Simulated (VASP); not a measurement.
# CdF3 (Pm-3n) in VASP: single point with PBE

Aim: the single point of CdF3 with PBE.

Everything below comes from runs of VASP 6.6.1. Logs are shortened: lines on timing, memory, paths and dates and some standing lists are left out, and cuts for length are marked.

## Step 1: The cell of the first run

Symmetry: Pm-3n, No. 223, cubic system. The conventional cell has a = 4.507 Å, b = 4.507 Å, c = 4.507 Å, α = 90.00°, β = 90.00°, γ = 90.00°. Within 3.3 Å of Cd (site symmetry m-3) lie 12 F at 2.52 Å. Within 3.0 Å of F (site symmetry -4m2) lie 10 F at 2.25 to 2.76 Å and 4 Cd at 2.52 Å.

## Step 2: Single point, PBE, collinear spin

The input, INCAR:

```
SYSTEM = CdF3
PREC = Accurate
ENCUT = 600
EDIFF = 1E-6
ISMEAR = 0
SIGMA = 0.1
LREAL = .FALSE.
LASPH = .TRUE.
NELM = 200
ALGO = Normal
ISIF = 2
LWAVE = .FALSE.
LCHARG = .FALSE.
ISPIN = 2
MAGMOM = 0 0 0.37 0.37 0.37 0.37 0.37 0.37
LORBIT = 11
GGA = PE
NBANDS = 47
GGA_COMPAT = .FALSE.
```

The input, KPOINTS:

```
regular mesh
0
G
  8 8 8
  0 0 0
```

The input, POSCAR:

```
CdF3
1.0
    4.5071866685      0.0000000000      0.0000000000
    0.0000000000      4.5071866685      0.0000000000
    0.0000000000      0.0000000000      4.5071866685
Cd F
2 6
Direct
    0.0000000000      0.0000000000      0.0000000000
    0.5000000000      0.5000000000      0.5000000000
    0.0000000000      0.5000000000      0.2500000000
    0.0000000000      0.5000000000      0.7500000000
    0.2500000000      0.0000000000      0.5000000000
    0.7500000000      0.0000000000      0.5000000000
    0.5000000000      0.7500000000      0.0000000000
    0.5000000000      0.2500000000      0.0000000000
```

Potentials or basis: VASP PAW PBE potentials, release 64 (Cd, F).

Launch:

```
cat potpaw_PBE.64/Cd/POTCAR potpaw_PBE.64/F/POTCAR > POTCAR
mpirun -np 1 vasp_std > vasp.out
```

OUTCAR:

```text
SYSTEM = CdF3
   PREC = Accurate
   ENCUT = 600
   EDIFF = 1E-6
   ISMEAR = 0
   LREAL = .FALSE.
   LASPH = .TRUE.
   NELM = 200
   ISIF = 2
   ISPIN = 2
   LORBIT = 11
   GGA = PE

 ion  position               nearest neighbor table
   1  0.000  0.000  0.000-   3 2.52   4 2.52   5 2.52   6 2.52   7 2.52   8 2.52   5 2.52   6 2.52
                             3 2.52   4 2.52   7 2.52   8 2.52
   2  0.500  0.500  0.500-   3 2.52   4 2.52   5 2.52   6 2.52   7 2.52   8 2.52   7 2.52   8 2.52
                             5 2.52   6 2.52   3 2.52   4 2.52
   3  0.000  0.500  0.250-   1 2.52   2 2.52   1 2.52   2 2.52
   4  0.000  0.500  0.750-   1 2.52   2 2.52   1 2.52   2 2.52
   5  0.250  0.000  0.500-   1 2.52   2 2.52   1 2.52   2 2.52
   6  0.750  0.000  0.500-   1 2.52   2 2.52   1 2.52   2 2.52
   7  0.500  0.750  0.000-   1 2.52   2 2.52   2 2.52   1 2.52
   8  0.500  0.250  0.000-   1 2.52   2 2.52   2 2.52   1 2.52

  LATTYP: Found a simple cubic cell.
 ALAT       =     4.5071866685

  Lattice vectors:

 A1 = (   4.5071866685,   0.0000000000,   0.0000000000)
 A2 = (   0.0000000000,   4.5071866685,   0.0000000000)
 A3 = (   0.0000000000,   0.0000000000,   4.5071866685)

Analysis of symmetry for initial positions (statically):
=====================================================================
 Subroutine PRICEL returns:
 Original cell was already a primitive cell.

 Routine SETGRP: Setting up the symmetry group for a
 simple cubic supercell.

 Subroutine GETGRP returns: Found 48 space group operations
 (whereof 24 operations were pure point group operations)
 out of a pool of 48 trial point group operations.

The static configuration has the point symmetry T_h .
 The point group associated with its full space group is O_h .

Analysis of symmetry for dynamics (positions and initial velocities):
=====================================================================
 Subroutine PRICEL returns:
 Original cell was already a primitive cell.

 Routine SETGRP: Setting up the symmetry group for a
 simple cubic supercell.

 Subroutine GETGRP returns: Found 48 space group operations
 (whereof 24 operations were pure point group operations)
 out of a pool of 48 trial point group operations.

The dynamic configuration has the point symmetry T_h .
 The point group associated with its full space group is O_h .

Analysis of structural, dynamic, and magnetic symmetry:
=====================================================================
 Subroutine PRICEL returns:
 Original cell was already a primitive cell.

[... 164 lines left out ...]
  free energy    TOTEN  =       -23.84721301 eV

  energy without entropy =      -23.83667537  energy(sigma->0) =      -23.84194419

 E-fermi :  -1.0094     XC(G=0): -11.0001

 val. band max:       -1.0163173800   @ k =   0.3750   0.3750   0.2500
 cond. band min:      -0.6214542291   @ k =   0.2500   0.2500   0.2500
 fundamental gap:      0.3948631509
 Fermi energy:        -1.0094400727

 spin component 1

 k-point     1 :       0.0000    0.0000    0.0000
  band No.  band energies     occupation
      1     -22.6186      1.00000
      2     -21.8734      1.00000
      3     -21.8734      1.00000
      4     -21.0631      1.00000
      5     -21.0631      1.00000
      6     -21.0631      1.00000
[... 1141 lines left out ...]
     44      16.6074      0.00000
     45      16.8833      0.00000

 [... further k-points ...]

 spin component 2

 k-point     1 :       0.0000    0.0000    0.0000
  band No.  band energies     occupation
      1     -22.0406      1.00000
      2     -21.2534      1.00000
      3     -21.2534      1.00000
      4     -20.4369      1.00000
      5     -20.4369      1.00000
      6     -20.4369      1.00000
[... 1141 lines left out ...]
     44      16.7113      0.00000
     45      16.9690      0.00000

 [... further k-points ...]

 [bands above 45 left out]

------------------------ aborting loop because EDIFF is reached ----------------------------------------

  FORCE on cell =-STRESS in cart. coord.  units (eV):
  Direction    XX          YY          ZZ          XY          YZ          ZX
  --------------------------------------------------------------------------------------
  -------------------------------------------------------------------------------------
  Total       -0.0369931     -0.0369931     -0.0369931     -0.0000000      0.0000000     -0.0000000
  in kB       -0.6473127     -0.6473127     -0.6473127     -0.0000000      0.0000000     -0.0000000
  external PRESSURE =      -0.6473127 kB  Pullay stress =       0.0000000 kB

 VOLUME and BASIS-vectors are now :
 -----------------------------------------------------------------------------
  energy-cutoff  :      600.00
  volume of cell :       91.56
      direct lattice vectors                 reciprocal lattice vectors
     4.507186669  0.000000000  0.000000000     0.221867891  0.000000000  0.000000000
     0.000000000  4.507186669  0.000000000     0.000000000  0.221867891  0.000000000
     0.000000000  0.000000000  4.507186669     0.000000000  0.000000000  0.221867891

 POSITION                                       TOTAL-FORCE (eV/Angst)
 -----------------------------------------------------------------------------------
      0.00000      0.00000      0.00000         0.000000      0.000000     -0.000000
      2.25359      2.25359      2.25359         0.000000      0.000000     -0.000000
      0.00000      2.25359      1.12680        -0.000000     -0.000000      0.000000
      0.00000      2.25359      3.38039        -0.000000     -0.000000     -0.000000
      1.12680      0.00000      2.25359        -0.000000     -0.000000     -0.000000
      3.38039      0.00000      2.25359         0.000000      0.000000      0.000000
      2.25359      3.38039      0.00000        -0.000000      0.000000      0.000000
      2.25359      1.12680      0.00000         0.000000     -0.000000     -0.000000
 -----------------------------------------------------------------------------------
    total drift:                                0.000000      0.000000     -0.000000

  FREE ENERGIE OF THE ION-ELECTRON SYSTEM (eV)
  ---------------------------------------------------
  free  energy   TOTEN  =       -23.8472130066 eV

  energy  without entropy=      -23.8366753744  energy(sigma->0) =      -23.84194419

 total charge

# of ion       s       p       d       tot
------------------------------------------
    1        0.186   0.140   9.669   9.994
    2        0.186   0.140   9.669   9.994
    3        1.747   4.231   0.000   5.978
    4        1.747   4.231   0.000   5.978
    5        1.747   4.231   0.000   5.978
    6        1.747   4.231   0.000   5.978
    7        1.747   4.231   0.000   5.978
    8        1.747   4.231   0.000   5.978
--------------------------------------------------
tot         10.851  25.666  19.338  55.855

 magnetization (x)

# of ion       s       p       d       tot
------------------------------------------
    1       -0.008  -0.005   0.006  -0.007
    2       -0.008  -0.005   0.006  -0.007
    3        0.002   0.314   0.000   0.316
    4        0.002   0.314   0.000   0.316
    5        0.002   0.314   0.000   0.316
    6        0.002   0.314   0.000   0.316
    7        0.002   0.314   0.000   0.316
    8        0.002   0.314   0.000   0.316
--------------------------------------------------
tot         -0.004   1.876   0.011   1.883
```

OSZICAR:

```text
N       E                     dE             d eps       ncg     rms          rms(c)
DAV:   1     0.625083195413E+03    0.62508E+03   -0.40820E+04  6652   0.161E+03
DAV:   2     0.124487139122E+02   -0.61263E+03   -0.58018E+03  7078   0.417E+02
DAV:   3    -0.264494453512E+02   -0.38898E+02   -0.37812E+02  7437   0.113E+02
DAV:   4    -0.267451122014E+02   -0.29567E+00   -0.29552E+00  7287   0.107E+01
DAV:   5    -0.267460783316E+02   -0.96613E-03   -0.96612E-03  7273   0.578E-01    0.124E+01
DAV:   6    -0.238397028327E+02    0.29064E+01   -0.56437E+00  8870   0.394E+01    0.930E+00
DAV:   7    -0.239141297349E+02   -0.74427E-01   -0.22292E+00  6853   0.861E+00    0.503E+00
DAV:   8    -0.238519542315E+02    0.62176E-01   -0.25229E-01  7049   0.330E+00    0.178E+00
DAV:   9    -0.238470527350E+02    0.49015E-02   -0.23755E-02  7480   0.153E+00    0.581E-01
DAV:  10    -0.238467515425E+02    0.30119E-03   -0.90863E-03  7189   0.625E-01    0.191E-01
DAV:  11    -0.238471274876E+02   -0.37595E-03   -0.12195E-03  7274   0.218E-01    0.163E-01
DAV:  12    -0.238472508195E+02   -0.12333E-03   -0.64006E-05  7182   0.496E-02    0.707E-02
DAV:  13    -0.238472122403E+02    0.38579E-04   -0.13411E-04  7133   0.807E-02    0.292E-02
DAV:  14    -0.238472130066E+02   -0.76622E-06   -0.59023E-06  7192   0.148E-02
   1 F= -.23847213E+02 E0= -.23841944E+02  d E =-.105376E-01  mag=     1.9968
```

It took 7 min on 1 thread of Intel Xeon 8259CL, shared host; peak memory 0.41 GiB.

What came out:

```yaml
Free_energy: -23.8472 eV
Pressure: -0.1 GPa
Band_gap_on_the_k_mesh: zero (filled and empty bands overlap)
Net_moment: 2.00 μB per cell
Site_moments: Cd -0.01; F +0.32 μB
Valence_electrons_inside_the_program's_atomic_spheres: Cd 9.99; F 5.98
```

Levels at points of the mesh, in eV from the Fermi level:
Spin up:
```tsv
k point	band 32	band 33	band 34	band 35	band 36	band 37
(0.00, 0.00, 0.00)	-0.22	-0.22	-0.22	3.08	5.91	11.87
(0.50, 0.00, 0.00)	-0.82	-0.20	-0.20	5.41	5.41	11.07
(0.50, 0.50, 0.00)	-0.86	-0.63	-0.17	6.33	6.33	9.28
(0.50, 0.50, 0.50)	-0.75	-0.75	-0.75	7.02	7.02	11.60
```
Spin down:
```
           k point  band 30  band 31  band 32  band 33  band 34  band 35
(0.00, 0.00, 0.00)    -0.47    -0.47     1.15     1.15     1.15     3.14
(0.50, 0.00, 0.00)    -0.66    -0.54    -0.54     1.17     1.17     5.56
(0.50, 0.50, 0.00)    -0.64    -0.36    -0.36    -0.34     1.19     6.45
(0.50, 0.50, 0.50)    -0.58    -0.48    -0.48    -0.48    -0.48     7.12
```

The gap in the log of VASP goes by the Fermi energy; the results here count the filled bands.